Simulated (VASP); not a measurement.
# HgTe: relaxation of cell and atoms with PBEsol

HgTe:

```
Hg Te
1.0
     0.00000    3.10730    3.10730
     3.10730    0.00000    3.10730
     3.10730    3.10730    0.00000
Hg Te
1 1
Cartesian
  0.0000 0.0000 0.0000
  1.5536 1.5536 1.5536
```

- Program: VASP 6.6.1
- Task: relaxation of cell and atoms
- Functional: PBEsol
- Potentials or basis: VASP PAW PBE potentials, release 64 (Hg, Te)
- Cutoff: 500 eV
- k mesh: 6 × 6 × 6
- Occupations: fermi-dirac, width 0.03 eV
- Spin: no spin polarisation
- Dipole correction: no
- Further INCAR settings: ALGO = Normal; EDIFF = 1e-07; IBRION = 2; EDIFFG = -0.01; NSW = 100; ISIF = 3

| Item | Value |
| --- | --- |
| Relaxed volume | 34.63 Å³/atom |
| Relaxed cell | a = 4.609 Å, b = 4.609 Å, c = 4.609 Å, α = 60.00°, β = 60.00°, γ = 60.00° |
| Space group after relaxing (to 0.1 Å) | F-43m (No. 216) |
| Energy gained by relaxing | 108.9 meV/atom |
| Ionic steps | 3 |
| Pressure after relaxing | 0.0 GPa |
| Band gap on the k mesh | zero (filled and empty bands touch) |

Step by step:
```csv
step,energy change (eV),largest force (eV/Å),pressure (GPa),volume (Å³)
1,0.0000,0.0000,8.71,60.00
2,-0.1603,0.0000,-2.81,75.32
3,-0.2177,0.0000,0.02,69.25
```

Final structure:
```yaml
crystal:
  lattice:
    - [0.00000, 3.25937, 3.25937]
    - [3.25937, 0.00000, 3.25937]
    - [3.25937, 3.25937, 0.00000]
  atoms:
    - { symbol: Hg, position: [0.00000, 0.00000, 0.00000] }
    - { symbol: Te, position: [0.25000, 0.25000, 0.25000] }
```

Levels at points of the mesh, in eV from the Fermi level:
```csv
k point,band 5,band 6,band 7,band 8,band 9,band 10,band 11,band 12,band 13
"(0.00, 0.00, 0.00)",-6.72,-6.72,-0.89,-0.02,-0.02,-0.02,4.20,4.20,4.20
"(0.50, 0.00, 0.00)",-6.70,-6.44,-5.39,-0.97,-0.97,0.61,4.98,4.98,6.71
"(0.50, 0.50, 0.00)",-6.66,-6.30,-5.36,-2.21,-2.21,1.83,2.42,7.99,8.69
```

Wall time 29 s on 1 thread of Intel Xeon 8481C, on a shared host, peak memory 0.19 GiB.

Caveat: the volume moved by over 15 % at a fixed basis, so the end points are rough; semilocal functionals underestimate gaps, and a narrow one can read as zero; the PAW data sets were made with another functional, which shifts forces and pressure a little; spin-orbit coupling is left out, which moves the levels of the heavy elements.
